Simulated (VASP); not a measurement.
Wanted: the native input for a VASP 6.6.1 run.

```yaml
Task: single point
Functional: PBE
Potentials_or_basis: VASP PAW PBE potentials, release 64 (Si, P)
Cutoff: 500 eV
k_mesh: 3 × 3 × 3
Occupations: gaussian, width 0.2 eV
Spin: no spin polarisation
Dipole_correction: no
Further_INCAR_settings: ALGO = Normal; EDIFF = 1e-06; NBANDS = 28
```

The structure of Si5P3 lies in POSCAR:

```
Si5P3
1.0
    3.5629328156      2.0570602218      3.7124736379
   -3.5629328156      2.0570602218      3.7124736379
    0.0000000000     -4.1141204387      3.7124736405
Si P
5 3
Direct
    0.5000000000      0.5000000000      0.0000000000
    0.0000000000      0.5000000000      0.5000000000
    0.5000000000      0.0000000000      0.5000000000
    0.8986031134      0.8986031134      0.8986031134
    0.1013968866      0.1013968866      0.1013968866
    0.0000000000      0.0000000000      0.5000000000
    0.5000000000      0.0000000000      0.0000000000
    0.0000000000      0.5000000000      0.0000000000
```

The cell was generated, and may not be a known phase.

These files were run (other wordings do the same):

INCAR

```
ALGO = Normal
EDIFF = 1E-6
ENCUT = 500
GGA = PE
GGA_COMPAT = False
ISIF = 2
ISMEAR = 0
LASPH = True
LCHARG = True
LELF = True
LREAL = False
LVHAR = True
LWAVE = False
NBANDS = 28
NELM = 120
PREC = Accurate
SIGMA = 0.2
```

KPOINTS

```
k-points
0
Gamma
  3 3 3
```

Potentials or basis: VASP PAW PBE potentials, release 64 (Si, P).

Run with:

```sh
$ cat potpaw_PBE.64/Si/POTCAR potpaw_PBE.64/P/POTCAR > POTCAR
$ mpirun -np 1 vasp_std > vasp.out
```

Results of the run:

* Pressure: -0.2 GPa
* Band gap on the k mesh: zero (an odd number of electrons rules out a gap without spin polarisation)

Caveat: the k points lie up to 0.39 Å⁻¹ apart, too coarse for converged energies and pressures of a metal; an odd number of electrons without spin polarisation forces a metal; a magnetic or distorted state may lie lower.

Wall time 16 s on 1 thread of Intel Xeon 8481C (shared host), peak memory 0.23 GiB.
